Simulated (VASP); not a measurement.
# WSe2 in VASP: further runs

WSe2 is run at these levels: HSE06, r2SCAN; tasks: single point.

Program: VASP 6.6.1. These are calculated values, not measurements. Logs are shortened: lines on timing, memory, paths and dates and some standing lists are left out, and cuts for length are marked.

**1. The cell of the first run**

The cell holds a slab with vacuum, 3 atoms: a = 3.182 Å, b = 3.282 Å, c = 31.238 Å, α = 90.00°, β = 90.00°, γ = 119.00°.

**2. Single point, HSE06 (uniaxial x strain -4.0%)**

POSCAR

```
WSe2
1.0
    3.1818453744      0.0000000000      0.0000000000
   -1.5909226872      2.8703738804      0.0000000000
    0.0000000000      0.0000000000     31.2377754424
W Se
1 2
Direct
    0.3349628979      0.6699257959      0.2881127056
    0.6658518844      0.3317037687      0.3420466640
    0.6658518844      0.3317037687      0.2341787472
```

INCAR.step1

```
PREC = Accurate
ENCUT = 520
EDIFF = 1E-5
ISMEAR = 0
SIGMA = 0.01
LREAL = F
LASPH = T
NELM = 80
ALGO = Normal
ISIF = 2
LWAVE = T
LDIPOL = T
IDIPOL = 3
DIPOL = 0.5 0.5 0.288
NBANDS = 20
GGA = PE
```

INCAR.step2

```
PREC = Accurate
ENCUT = 520
EDIFF = 1E-6
ISMEAR = 0
SIGMA = 0.01
LREAL = F
LASPH = T
NELM = 80
ALGO = Normal
ISIF = 2
LWAVE = F
LCHARG = T
LDIPOL = T
IDIPOL = 3
DIPOL = 0.5 0.5 0.288
GGA = PE
LHFCALC = T
HFSCREEN = 0.2079
PRECFOCK = Normal
LELF = T
LVHAR = T
LVACPOTAV = T
NBANDS = 20
ISTART = 1
```

KPOINTS

```
Automatic mesh
0
Gamma
  6 6 1
```

Potentials or basis: VASP PAW PBE potentials, release 64 (W_sv, Se).

Started as:

```
$ cat potpaw_PBE.64/W_sv/POTCAR potpaw_PBE.64/Se/POTCAR > POTCAR
$ cp INCAR.step1 INCAR
$ mpirun -np 1 vasp_std > vasp.out
$ cp INCAR.step2 INCAR
$ mpirun -np 1 vasp_std > vasp.out
```

OUTCAR:

```text
PREC = Accurate
   ENCUT = 520
   EDIFF = 1E-6
   ISMEAR = 0
   LREAL = F
   LASPH = T
   NELM = 80
   ISIF = 2
   GGA = PE
   LHFCALC = T
   HFSCREEN = 0.2079
   PRECFOCK = Normal
   ISTART = 1

 ion  position               nearest neighbor table
   1  0.335  0.670  0.288-   2 2.51   3 2.51   2 2.51   3 2.51   2 2.54   3 2.54
   2  0.666  0.332  0.342-   1 2.51   1 2.51   1 2.54
   3  0.666  0.332  0.234-   1 2.51   1 2.51   1 2.54

  LATTYP: Found a base centered orthorhombic cell.
 ALAT       =     3.1818453744
 B/A-ratio  =     1.8042195912
 C/A-ratio  =     9.8175026649

  Lattice vectors:

 A1 = (   1.5909226872,  -2.8703738804,   0.0000000000)
 A2 = (   1.5909226872,   2.8703738804,   0.0000000000)
 A3 = (   0.0000000000,   0.0000000000,  31.2377754424)

Analysis of symmetry for initial positions (statically):
=====================================================================
 Subroutine PRICEL returns:
 Original cell was already a primitive cell.

 Routine SETGRP: Setting up the symmetry group for a
 base centered orthorhombic supercell.

 Subroutine GETGRP returns: Found  4 space group operations
 (whereof  2 operations were pure point group operations)
 out of a pool of  8 trial point group operations.

The static configuration has the point symmetry C_1h.
 The point group associated with its full space group is C_2v.

Analysis of symmetry for dynamics (positions and initial velocities):
=====================================================================
 Subroutine PRICEL returns:
 Original cell was already a primitive cell.

 Routine SETGRP: Setting up the symmetry group for a
 base centered orthorhombic supercell.

 Subroutine GETGRP returns: Found  4 space group operations
 (whereof  2 operations were pure point group operations)
 out of a pool of  8 trial point group operations.

The dynamic configuration has the point symmetry C_1h.
 The point group associated with its full space group is C_2v.

 Subroutine INISYM returns: Found  4 space group operations
 (whereof  2 operations are pure point group operations),
 and found     1 'primitive' translations

----------------------------------------------------------------------------------------

[... 89 lines left out ...]
   ISYM   =      3    0-nonsym 1-usesym 2-fastsym
   POTIM  = 0.5000    time-step for ionic-motion
   TEBEG  =    0.0;   TEEND  =   0.0 temperature during run
   PSTRESS=    0.0 pullay stress
   NELECT =      26.0000    total number of electrons
   NUPDOWN=      -1.0000    fix difference up-down
   EMIN   =  10.00;   EMAX   =-10.00  energy-range for DOS
   EFERMI =   0.00;   METHOD = LEGACY
   ISMEAR =     0;   SIGMA  =   0.01  broadening in eV -4-tet -1-fermi 0-gaus
   EFERMI_NEDOS =   21; number of points for ismear=-14 and -15
   IALGO  =     38    algorithm
   IMIX   =      1    mixing-type and parameters
     AMIX     =   0.40;   BMIX     =  1.00
     AMIX_MAG =   1.60;   BMIX_MAG =  1.00
  volume/ion in A,a.u.               =      95.10       641.76
  Fermi-wavevector in a.u.,A,eV,Ry     =   0.736716  1.392191  7.384567  0.542750
  Thomas-Fermi vector in A             =   1.830223
   LORBIT       =      0    0 simple, 1 ext, 2 COOP (PROOUT), +10 PAW based schemes
   GGA     = PE    functional components
   LHFCALC =     T    Hartree Fock is set to
   PRECFOCK=normal    Normal, Fast or Accurate (Low or Medium for compatibility)
   ENCUT4O =  -1.0   cutoff for four orbital integrals eV
   NKREDX  =     1    reduce k-point grid by
   NKREDY  =     1    reduce k-point grid by
   NKREDZ  =     1    reduce k-point grid by
   AEXX    =    0.2500 exact exchange contribution
   HFSCREEN=    0.2079 screening length (either q_TF or 0.3 A-1)
   HFSCREENC=   0.2079 screening length for correlation (either q_TF or 0.3 A-1)
   ENCUTFOCK=  -1.0 apply spherical cutoff to Coloumb kernel
   IVDW    =     0    specifies the selected vdW correction
   LEPSILON=     F    determine dielectric tensor
   LRPA    =     F    only Hartree local field effects (RPA)
 non-spin polarized calculation
 Gauss-broadening in eV      SIGMA  =   0.01
  energy-cutoff  :      520.00
  volume of cell :      285.30
 maximum number of plane-waves:      7756
  NGX = 18; NGY = 20; NGZ =180

 number of electron      26.0000000 magnetization

 dipolmoment           0.000000      0.000000     -0.000007 electrons x Angstroem

 Free energy of the ion-electron system (eV)
  ---------------------------------------------------
  ext. energy  EPLUGINS =         0.00000000
  ---------------------------------------------------
  free energy    TOTEN  =       -25.74175887 eV

  energy without entropy =      -25.74175887  energy(sigma->0) =      -25.74175887

 E-fermi :  -2.9704     XC(G=0):  -2.1456

 val. band max:       -3.0752809325   @ k =   0.3333   0.3333   0.0000
 cond. band min:      -0.9451047471   @ k =  -0.3333   0.1667   0.0000
 fundamental gap:      2.1301761854
 Fermi energy:        -2.9704208389

 k-point     1 :       0.0000    0.0000    0.0000
  band No.  band energies     occupation
      1     -81.0938      2.00000
      2     -43.9167      2.00000
      3     -43.7421      2.00000
      4     -43.6650      2.00000
      5     -19.5901      2.00000
      6     -18.1716      2.00000
[... 288 lines left out ...]
     19       4.9092      0.00000
     20       4.9276      0.00000

------------------------ aborting loop because EDIFF is reached ----------------------------------------

 vacuum level on the upper side and lower side of the slab       (xc-potential included)        -0.050        -0.046

  FORCE on cell =-STRESS in cart. coord.  units (eV):
  Direction    XX          YY          ZZ          XY          YZ          ZX
  --------------------------------------------------------------------------------------
  -------------------------------------------------------------------------------------
  Total        2.3941803     -0.5374450     -0.7614426      0.0000000      0.0000000      0.0000000
  in kB       13.4452786     -3.0181929     -4.2761225      0.0000000      0.0000000      0.0000000
  external PRESSURE =       2.0503211 kB  Pullay stress =       0.0000000 kB

 VOLUME and BASIS-vectors are now :
 -----------------------------------------------------------------------------
  energy-cutoff  :      520.00
  volume of cell :      285.30
      direct lattice vectors                 reciprocal lattice vectors
     3.181845374  0.000000000  0.000000000     0.314283028  0.174193335  0.000000000
    -1.590922687  2.870373880  0.000000000     0.000000000  0.348386671  0.000000000
     0.000000000  0.000000000 31.237775442     0.000000000  0.000000000  0.032012523

 POSITION                                       TOTAL-FORCE (eV/Angst)
 -----------------------------------------------------------------------------------
     -0.00000      1.92294      9.00000        -0.000000     -0.015770      0.000000
      1.59092      0.95211     10.68478         0.000000      0.007885     -0.222323
      1.59092      0.95211      7.31522         0.000000      0.007885      0.222323
 -----------------------------------------------------------------------------------
    total drift:                                0.000000      0.000082     -0.000006

  FREE ENERGIE OF THE ION-ELECTRON SYSTEM (eV)
  ---------------------------------------------------
  free  energy   TOTEN  =       -25.7417588749 eV

  energy  without entropy=      -25.7417588749  energy(sigma->0) =      -25.74175887

 vacuum level on the upper side and lower side of the slab         2.344         2.344
```

OUTCAR.step1:

```text
PREC = Accurate
   ENCUT = 520
   EDIFF = 1E-5
   ISMEAR = 0
   LREAL = F
   LASPH = T
   NELM = 80
   ISIF = 2
[... 518 lines left out ...]
      1.59092      0.95211     10.68478        -0.000000     -0.021820      0.414649
      1.59092      0.95211      7.31522        -0.000000     -0.021820     -0.414649
 -----------------------------------------------------------------------------------
    total drift:                                0.000000      0.000200      0.000093

  FREE ENERGIE OF THE ION-ELECTRON SYSTEM (eV)
  ---------------------------------------------------
  free  energy   TOTEN  =       -21.5380310071 eV

  energy  without entropy=      -21.5380310071  energy(sigma->0) =      -21.53803101

 vacuum level on the upper side and lower side of the slab         2.336         2.336
```

Run time: 56 min. Hardware: 1 thread of Oxide Virtual Turin-like, shared host; peak memory 0.56 GiB.

Results:

```yaml
Free_energy: -25.7418 eV
Largest_force: 0.222 eV/Å
Band_gap_on_the_k_mesh: 2.13 eV (least direct gap 2.28 eV)
Ionisation_potential_of_the_upper_face: 5.42 eV
```

Forces on the atoms (eV/Å):
```
W    0.000 -0.016  0.000
Se   0.000  0.008 -0.222
Se   0.000  0.008  0.222
```

Caveat: the cell differs from its parent crystal (uniaxial x strain -4.0%); the PAW data sets were made with another functional, which shifts forces and pressure a little; spin-orbit coupling is left out, which moves the levels of the heavy elements.

**3. Single point, r2SCAN (uniaxial x strain +4.0%)**

POSCAR

```
WSe2
1.0
    3.4469991556      0.0000000000      0.0000000000
   -1.7234995778      2.8703738804      0.0000000000
    0.0000000000      0.0000000000     31.2377754424
W Se
1 2
Direct
    0.3317093867      0.6634187735      0.2881127056
    0.6674786400      0.3349572799      0.3405453142
    0.6674786400      0.3349572799      0.2356800970
```

INCAR.step1

```
  PREC = Accurate
  ENCUT = 440
  ISMEAR = 0
  SIGMA = 0.01
  LREAL = F
  LASPH = T
  NELM = 120
  LDIPOL = T
  IDIPOL = 3
  DIPOL = 0.5 0.5 0.288
  NBANDS = 20
  GGA = PE
  ALGO = Normal
  EDIFF = 1E-5
  LWAVE = T
  LCHARG = F
  GGA_COMPAT = F
  NELMDL = -8
```

INCAR.step2

```
  PREC = Accurate
  ENCUT = 440
  EDIFF = 1E-6
  ISMEAR = 0
  SIGMA = 0.01
  LREAL = F
  LASPH = T
  NELM = 120
  ALGO = Normal
  ISIF = 2
  LWAVE = F
  LCHARG = F
  LDIPOL = T
  IDIPOL = 3
  DIPOL = 0.5 0.5 0.288
  METAGGA = R2SCAN
  LMIXTAU = T
  NBANDS = 20
  ISTART = 1
  GGA_COMPAT = F
```

KPOINTS

```
regular mesh
0
Gamma
  12 12 1
```

Potentials or basis: VASP PAW PBE potentials, release 64 (W_sv, Se).

Started as:

```
$ cat potpaw_PBE.64/W_sv/POTCAR potpaw_PBE.64/Se/POTCAR > POTCAR
$ cp INCAR.step1 INCAR
$ mpirun -np 1 vasp_std > vasp.out
$ cp INCAR.step2 INCAR
$ mpirun -np 1 vasp_std > vasp.out
```

Run time: 28 min. Hardware: 1 thread of Oxide Virtual Turin-like, shared host; peak memory 0.47 GiB.

The run converged. Its results:

```
Free energy            : -81.6975 eV
Largest force          : 0.041 eV/Å
Band gap on the k mesh : 1.40 eV
```

Forces in eV/Å, atoms in the order of the input:
```
W    0.000 -0.003  0.000
Se   0.000  0.001  0.041
Se   0.000  0.001 -0.041
```

Levels at points of the mesh, in eV from the valence-band top:
```
           k point  band 11  band 12  band 13  band 14  band 15  band 16
(0.00, 0.00, 0.00)    -1.65    -1.38    -0.03     2.84     2.99     3.05
(0.50, 0.00, 0.00)    -2.06    -1.13    -0.98     2.19     2.73     4.04
(0.00, 0.50, 0.00)    -1.92    -1.54    -0.81     2.32     2.75     3.94
```

Caveat: the cell differs from its parent crystal (uniaxial x strain +4.0%); the PAW data sets were made with another functional, which shifts forces and pressure a little; spin-orbit coupling is left out, which moves the levels of the heavy elements.
